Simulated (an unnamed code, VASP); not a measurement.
## In: VASP beside the unnamed code

```
CELL_PARAMETERS angstrom
3.37938 0.00000 0.00000
-1.68969 2.92663 0.00000
0.00000 0.00000 5.58164
ATOMIC_POSITIONS crystal
In 0.66667 0.33333 0.75000
In 0.33333 0.66667 0.25000
```

Alike in both runs: task single point; functional r2SCAN; k mesh 9 × 9 × 5; occupations fermi-dirac, width 0.05 eV; no spin polarisation.

|  | VASP | unnamed code |
| --- | --- | --- |
| version | VASP 6.6.1 | unnamed code |
| potentials or method | VASP PAW PBE potentials, release 64 (In_d) | unnamed-code PAW |
| plane-wave cutoff (eV) | 520 | 500 |
| valence electrons in the cell | 26 | 26 |

The unnamed code gave:

- gap on the k mesh at the Fermi level (eV): none
- pressure (GPa): -1.6
- traceless stress, the component that is largest in VASP (GPa): -0.06

Task: What did VASP give for the same quantities?

Result: gap on the k mesh at the Fermi level (eV): none; pressure (GPa): -1.7; traceless stress, the component that is largest in VASP (GPa): -0.05.

VASP's potentials were made for PBE, not for r2SCAN. A gap of «none» marks a metal or a gap that the smearing closes. The functional is the same, so the differences come from potentials, cutoffs and numerics.

How long it took:

|  | VASP | unnamed code |
| --- | --- | --- |
| wall time | not given | 3.5 s |
| run on | 1 core | 2 threads |
| processor | AMD EPYC 7R13 (Zen 3) | Arm Neoverse V1 |
| launch command | `mpirun -np 1 vasp_std > vasp.out` | `dft run input.yaml --threads 2 --pin off --max-ram 5632MiB --backend cpu --events-out ev --progress --plain --runs-dir out` |

Each run was timed once on a host shared with other jobs, which can slow it. A time includes anything else that the run computed. The unnamed code was a development build. These times show the scale of the cost.
